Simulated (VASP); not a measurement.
# AlCo (rocksalt type) (Fm-3m) in VASP: notebook

AlCo (rocksalt type) is run at these levels: LDA; tasks: single point.

Everything below comes from runs of VASP 6.6.1. Logs are shortened: lines on timing, memory, paths and dates and some standing lists are left out, and cuts for length are marked.

### Step 1. The cell of the first run

The structure is cubic, space group Fm-3m (No. 225). Conventional cell: a = 4.345 Å, b = 4.345 Å, c = 4.345 Å, α = 90.00°, β = 90.00°, γ = 90.00°. Within 2.9 Å of Co (site symmetry m-3m) lie 6 Al at 2.17 Å. Al (site symmetry m-3m) has 6 Co at 2.17 Å within 2.9 Å.

### Step 2. Single point, LDA (10.25 Å³/atom)

Contents of INCAR:

```
ALGO = Normal ; EDIFF = 1E-7
ENCUT = 520 ; ISIF = 2
ISMEAR = -1 ; LASPH = T
LCHARG = F ; LREAL = F
LWAVE = F ; NBANDS = 13
NELM = 100 ; PREC = Accurate
SIGMA = 0.08
```

Contents of KPOINTS:

```
k-points
0
Gamma
  15 15 15
```

Contents of POSCAR:

```
AlCo
1.0
    0.0000000000      2.1725651622      2.1725651622
    2.1725651622      0.0000000000      2.1725651622
    2.1725651622      2.1725651622      0.0000000000
Co Al
1 1
Direct
    0.0000000000      0.0000000000      0.0000000000
    0.5000000000      0.5000000000      0.5000000000
```

Potentials or basis: VASP PAW LDA potentials, release 64 (Co, Al).

Command:

```bash
cat potpaw_LDA.64/Co/POTCAR potpaw_LDA.64/Al/POTCAR > POTCAR
mpirun -np 1 vasp_std > vasp.out
```

OUTCAR:

```text
EDIFF = 1E-7
   ENCUT = 520
   ISIF = 2
   ISMEAR = -1
   LASPH = T
   LREAL = F
   NELM = 100
   PREC = Accurate

 ion  position               nearest neighbor table
   1  0.000  0.000  0.000-   2 2.17   2 2.17   2 2.17   2 2.17   2 2.17   2 2.17
   2  0.500  0.500  0.500-   1 2.17   1 2.17   1 2.17   1 2.17   1 2.17   1 2.17

  LATTYP: Found a face centered cubic cell.
 ALAT       =     4.3451303244

  Lattice vectors:

 A1 = (   0.0000000000,   2.1725651622,   2.1725651622)
 A2 = (   2.1725651622,   0.0000000000,   2.1725651622)
 A3 = (   2.1725651622,   2.1725651622,   0.0000000000)

Analysis of symmetry for initial positions (statically):
=====================================================================
 Subroutine PRICEL returns:
 Original cell was already a primitive cell.

 Routine SETGRP: Setting up the symmetry group for a
 face centered cubic supercell.

 Subroutine GETGRP returns: Found 48 space group operations
 (whereof 48 operations were pure point group operations)
 out of a pool of 48 trial point group operations.

The static configuration has the point symmetry O_h .

Analysis of symmetry for dynamics (positions and initial velocities):
=====================================================================
 Subroutine PRICEL returns:
 Original cell was already a primitive cell.

 Routine SETGRP: Setting up the symmetry group for a
 face centered cubic supercell.

 Subroutine GETGRP returns: Found 48 space group operations
 (whereof 48 operations were pure point group operations)
 out of a pool of 48 trial point group operations.

The dynamic configuration has the point symmetry O_h .

 Subroutine INISYM returns: Found 48 space group operations
 (whereof 48 operations are pure point group operations),
 and found     1 'primitive' translations

----------------------------------------------------------------------------------------

                                     Primitive cell

  volume of cell :      20.5092

  direct lattice vectors                    reciprocal lattice vectors
     0.000000000  2.172565162  2.172565162    -0.230142694  0.230142694  0.230142694
     2.172565162  0.000000000  2.172565162     0.230142694 -0.230142694  0.230142694
     2.172565162  2.172565162  0.000000000     0.230142694  0.230142694 -0.230142694

  length of vectors
     3.072471118  3.072471118  3.072471118     0.398618840  0.398618840  0.398618840

  position of ions in fractional coordinates (direct lattice)
     0.000000000  0.000000000  0.000000000
     0.500000000  0.500000000  0.500000000

  ion indices of the primitive-cell ions
   primitive index   ion index
                 1           1
                 2           2

----------------------------------------------------------------------------------------

 KPOINTS: k-points

Automatic generation of k-mesh.
 Grid dimensions read from file:
 generate k-points for:   15   15   15

 Generating k-lattice:

  Cartesian coordinates                     Fractional coordinates (reciprocal lattice)
    -0.015342846  0.015342846  0.015342846     0.066666667  0.000000000  0.000000000
     0.015342846 -0.015342846  0.015342846     0.000000000  0.066666667  0.000000000
     0.015342846  0.015342846 -0.015342846     0.000000000  0.000000000  0.066666667

  Length of vectors
     0.026574589  0.026574589  0.026574589

  Shift w.r.t. Gamma in fractional coordinates (k-lattice)
     0.000000000  0.000000000  0.000000000

 Subroutine IBZKPT returns following result:
 ===========================================

 Found    120 irreducible k-points:

 Following reciprocal coordinates:
            Coordinates               Weight
  0.000000  0.000000  0.000000      1.000000
  0.066667  0.000000  0.000000      8.000000
  0.133333  0.000000  0.000000      8.000000
  0.200000  0.000000  0.000000      8.000000
  0.266667  0.000000  0.000000      8.000000
  0.333333  0.000000  0.000000      8.000000
[... 16 lines left out ...]
  0.133333  0.133333  0.000000      6.000000
  0.200000  0.133333  0.000000     24.000000
 [... further k-points ...]
   k-points           NKPTS =    120   k-points in BZ     NKDIM =    120   number of bands    NBANDS=     13
   number of dos      NEDOS =    301   number of ions     NIONS =      2
   total plane-waves  NPLWV =  13824
   dimension x,y,z NGX =    24 NGY =   24 NGZ =   24
   dimension x,y,z NGXF=    48 NGYF=   48 NGZF=   48
   ions per type =               1   1
   NGX,Y,Z   is equivalent  to a cutoff of  12.99, 12.99, 12.99 a.u.
   NGXF,Y,Z  is equivalent  to a cutoff of  25.97, 25.97, 25.97 a.u.
 SYSTEM =  unknown system
   PREC   = accura    normal or accurate (medium, high low for compatibility)
   ISTART =      0    job   : 0-new  1-cont  2-samecut
   ICHARG =      2    charge: 1-file 2-atom 10-const
   ISPIN  =      1    spin polarized calculation?
   LNONCOLLINEAR =      F non collinear calculations
   LSORBIT =      F    spin-orbit coupling
   LASPH  =      T    aspherical Exc in radial PAW
   ENCUT  =  520.0 eV  38.22 Ry    6.18 a.u.   5.71  5.71  5.71*2*pi/ulx,y,z
   NELM   =    100;   NELMIN=  2; NELMDL= -5     # of ELM steps
   EDIFF  = 0.1E-06   stopping-criterion for ELM
   LREAL  =      F    real-space projection
   EDIFFG = 0.1E-05   stopping-criterion for IOM
   NSW    =      0    number of steps for IOM
   IBRION =     -1    ionic relax: 0-MD 1-quasi-New 2-CG
   NFREE  =      0    steps in history (QN), initial steepest desc. (CG)
   ISIF   =      2    stress and relaxation
   ISYM   =      2    0-nonsym 1-usesym 2-fastsym
   POTIM  = 0.5000    time-step for ionic-motion
   TEBEG  =    0.0;   TEEND  =   0.0 temperature during run
   PSTRESS=    0.0 pullay stress
   NELECT =      12.0000    total number of electrons
   NUPDOWN=      -1.0000    fix difference up-down
   EMIN   =  10.00;   EMAX   =-10.00  energy-range for DOS
   EFERMI =   0.00;   METHOD = LEGACY
   ISMEAR =    -1;   SIGMA  =   0.08  broadening in eV -4-tet -1-fermi 0-gaus
   EFERMI_NEDOS =   21; number of points for ismear=-14 and -15
   IALGO  =     38    algorithm
   IMIX   =      4    mixing-type and parameters
     AMIX     =   0.40;   BMIX     =  1.00
     AMIX_MAG =   1.60;   BMIX_MAG =  1.00
  volume/ion in A,a.u.               =      10.25        69.20
  Fermi-wavevector in a.u.,A,eV,Ry     =   1.369260  2.587525 25.509177  1.874872
  Thomas-Fermi vector in A             =   2.495151
   LORBIT       =      0    0 simple, 1 ext, 2 COOP (PROOUT), +10 PAW based schemes
   GGA     = CA    functional components
   LHFCALC =     F    Hartree Fock is set to
   AEXX    =    0.0000 exact exchange contribution
   IVDW    =     0    specifies the selected vdW correction
   LEPSILON=     F    determine dielectric tensor
   LRPA    =     F    only Hartree local field effects (RPA)
 non-spin polarized calculation
  energy-cutoff  :      520.00
  volume of cell :       20.51
 maximum number of plane-waves:       564
   NGX = 11   NGY = 11   NGZ = 11

 number of electron      12.0000002 magnetization

 Free energy of the ion-electron system (eV)
  ---------------------------------------------------
  ext. energy  EPLUGINS =         0.00000000
  ---------------------------------------------------
  free energy    TOTEN  =       -11.30073285 eV

  energy without entropy =      -11.28208468  energy(sigma->0) =      -11.29140877

 E-fermi :  12.0615     XC(G=0): -13.0235

 val. band max:       12.0482387145   @ k =  -0.4000   0.3333   0.0667
 cond. band min:      12.0721131386   @ k =  -0.4000   0.4000   0.0000
 fundamental gap:      0.0238744241
 Fermi energy:        12.0615470981

 k-point     1 :       0.0000    0.0000    0.0000
  band No.  band energies     occupation
      1       0.3047      2.00000
      2       9.6612      2.00000
      3       9.6612      2.00000
      4       9.6612      2.00000
      5       9.9746      2.00000
      6       9.9746      2.00000
      7      21.4954      0.00000
      8      21.4954      0.00000
      9      21.4954      0.00000
     10      24.5787      0.00000
     11      25.0092      0.00000
     12      25.0092      0.00000
     13      25.0092      0.00000

 k-point     2 :       0.0667    0.0000    0.0000
  band No.  band energies     occupation
      1       0.4149      2.00000
      2       9.5985      2.00000
      3       9.6899      2.00000
      4       9.6899      2.00000
      5       9.9616      2.00000
      6       9.9616      2.00000
      7      20.7069      0.00000
      8      21.4456      0.00000
      9      21.4456      0.00000
     10      23.8592      0.00000
     11      25.1729      0.00000
     12      25.1729      0.00000
     13      26.4387      0.00000

 k-point     3 :       0.1333    0.0000    0.0000
  band No.  band energies     occupation
      1       0.7428      2.00000
      2       9.4149      2.00000
      3       9.7075      2.00000
      4       9.7075      2.00000
      5       9.9939      2.00000
      6       9.9939      2.00000
      7      19.0081      0.00000
      8      21.3153      0.00000
      9      21.3153      0.00000
     10      23.5747      0.00000
     11      25.5545      0.00000
     12      25.5545      0.00000
     13      27.9875      0.00000
[... 305 lines left out ...]
 k-point    23 :       0.1333    0.1333    0.0000
  band No.  band energies     occupation
      1       0.8869      2.00000
      2       9.3671      2.00000
      3       9.6898      2.00000
      4       9.8298      2.00000
      5       9.8298      2.00000
      6      10.0738      2.00000
      7      19.8059      0.00000
      8      19.8059      0.00000
      9      21.3854      0.00000
     10      22.3871      0.00000
     11      25.0425      0.00000
     12      26.5865      0.00000
     13      26.5865      0.00000

 k-point    24 :       0.2000    0.1333    0.0000
  band No.  band energies     occupation
      1       1.2800      2.00000
      2       9.1837      2.00000
      3       9.5174      2.00000
      4       9.8513      2.00000
      5       9.9730      2.00000
      6      10.1945      2.00000
      7      18.4594      0.00000
      8      19.2446      0.00000
      9      21.5688      0.00000
     10      22.4924      0.00000
     11      23.5264      0.00000
     12      26.8773      0.00000
     13      27.1253      0.00000

 [... further k-points ...]

------------------------ aborting loop because EDIFF is reached ----------------------------------------

  FORCE on cell =-STRESS in cart. coord.  units (eV):
  Direction    XX          YY          ZZ          XY          YZ          ZX
  --------------------------------------------------------------------------------------
  -------------------------------------------------------------------------------------
  Total        6.4890913      6.4890913      6.4890913     -0.0000000     -0.0000000      0.0000000
  in kB      506.9277181    506.9277181    506.9277181     -0.0000000     -0.0000000      0.0000000
  external PRESSURE =     506.9277181 kB  Pullay stress =       0.0000000 kB

 VOLUME and BASIS-vectors are now :
 -----------------------------------------------------------------------------
  energy-cutoff  :      520.00
  volume of cell :       20.51
      direct lattice vectors                 reciprocal lattice vectors
     0.000000000  2.172565162  2.172565162    -0.230142694  0.230142694  0.230142694
     2.172565162  0.000000000  2.172565162     0.230142694 -0.230142694  0.230142694
     2.172565162  2.172565162  0.000000000     0.230142694  0.230142694 -0.230142694

 POSITION                                       TOTAL-FORCE (eV/Angst)
 -----------------------------------------------------------------------------------
      0.00000      0.00000      0.00000         0.000000      0.000000     -0.000000
      2.17257      2.17257      2.17257         0.000000      0.000000      0.000000
 -----------------------------------------------------------------------------------
    total drift:                                0.000000     -0.000000     -0.000000

  FREE ENERGIE OF THE ION-ELECTRON SYSTEM (eV)
  ---------------------------------------------------
  free  energy   TOTEN  =       -11.3007328521 eV

  energy  without entropy=      -11.2820846825  energy(sigma->0) =      -11.29140877
```

Wall time 25 s (1 thread of Intel Xeon 8259CL, shared host); peak memory 0.15 GiB.

What came out:

* Free energy: -11.3007 eV
* Pressure: 50.7 GPa
* Band gap on the k mesh: zero (bands 6 and 7 overlap by 0.13 eV)

Caveat: the cell stands under pressure; the run has no spin polarisation. Spin polarisation is off, so any magnetic state and its effect on volume and gap are missing.

### Step 3. Single point, LDA (11.28 Å³/atom)

This run uses another cell than the first one, of 11.28 Å³/atom.

Contents of INCAR:

```
  PREC = Accurate
  ENCUT = 520
  EDIFF = 1E-7
  ISMEAR = -1
  SIGMA = 0.08
  LREAL = False
  LASPH = True
  NELM = 100
  ALGO = Normal
  ISIF = 2
  LWAVE = False
  LCHARG = False
  NBANDS = 13
```

Contents of KPOINTS:

```
Automatic mesh
0
Gamma
  15 15 15
```

Contents of POSCAR:

```
AlCo
1.0
    0.0000000000      2.2426958165      2.2426958165
    2.2426958165      0.0000000000      2.2426958165
    2.2426958165      2.2426958165      0.0000000000
Co Al
1 1
Direct
    0.0000000000      0.0000000000      0.0000000000
    0.5000000000      0.5000000000      0.5000000000
```

Potentials or basis: VASP PAW LDA potentials, release 64 (Co, Al).

Command:

```bash
cat potpaw_LDA.64/Co/POTCAR potpaw_LDA.64/Al/POTCAR > POTCAR
mpirun -np 1 vasp_std > vasp.out
```

Wall time 31 s (1 thread of Intel Xeon 8259CL, shared host); peak memory 0.16 GiB.

It converged, with:

```
Free energy            : -11.7668 eV
Pressure               : 24.0 GPa
Band gap on the k mesh : zero (bands 6 and 7 overlap by 0.12 eV)
```

Levels at points of the mesh, in eV from the Fermi level:
```csv
k point,band 3,band 4,band 5,band 6,band 7,band 8,band 9,band 10
"(0.00, 0.00, 0.00)",-2.01,-2.01,-1.77,-1.77,8.65,8.65,8.65,12.37
```

Caveat: the cell stands under pressure; the run has no spin polarisation.
